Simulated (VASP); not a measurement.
HoAlTe3: single point with PBE

The system is HoAlTe3.

```xyz
5
Lattice="6.3089 0.0000 0.0000 -3.1545 5.4637 0.0000 0.0000 0.0000 5.4740" Properties=species:S:1:pos:R:3 pbc="T T T"
Ho    0.0000    0.0000    0.0000
Al    0.0000    0.0000    2.7370
Te    3.1545    0.0000    2.7370
Te   -1.5772    2.7318    2.7370
Te    1.5772    2.7318    2.7370
```

The cell was generated, and may not be a known phase.

* Program: VASP 6.6.1
* Task: single point
* Functional: PBE
* Potentials or basis: VASP PAW PBE potentials, release 64 (Ho_3, Al, Te), 4f in core
* Cutoff: 500 eV
* k mesh: 6 × 6 × 8
* Occupations: gaussian, width 0.1 eV
* Spin: no spin polarisation

The pressure is 0.0 GPa and the band gap on the k mesh is zero (bands 15 and 16 overlap by 1.68 eV).

Stress tensor (GPa, compression positive):
```
-0.05  0.00  0.00
 0.00 -0.05  0.00
 0.00  0.00  0.09
```

Levels at points of the mesh, in eV from the Fermi level:
| k point | band 11 | band 12 | band 13 | band 14 | band 15 | band 16 | band 17 | band 18 | band 19 | band 20 |
| --- | --- | --- | --- | --- | --- | --- | --- | --- | --- | --- |
| (0.00, 0.00, 0.00) | -3.45 | -0.74 | -0.74 | -0.39 | 0.39 | 0.39 | 1.08 | 1.08 | 1.52 | 1.86 |
| (0.50, 0.00, 0.00) | -2.10 | -2.07 | -1.62 | -1.21 | -0.81 | 0.32 | 1.11 | 1.13 | 1.24 | 1.32 |
| (0.00, 0.00, 0.50) | -3.69 | -1.43 | -1.43 | -1.24 | 1.25 | 1.25 | 1.41 | 1.55 | 1.89 | 1.89 |
| (0.50, 0.00, 0.50) | -3.05 | -1.93 | -1.62 | -1.45 | -1.42 | -0.13 | 0.18 | 0.76 | 1.16 | 1.63 |

It took 100 s on 1 thread of Intel(R) Xeon(R) 6975P-C (Granite Rapids) (shared host), peak memory 0.37 GiB.

Caveat: spin-orbit coupling is left out, which moves the levels of the heavy elements; the 4f electrons are frozen in the core, so they carry no moment and show no levels. Spin polarisation is off, so any magnetic state and its effect on volume and gap are missing.
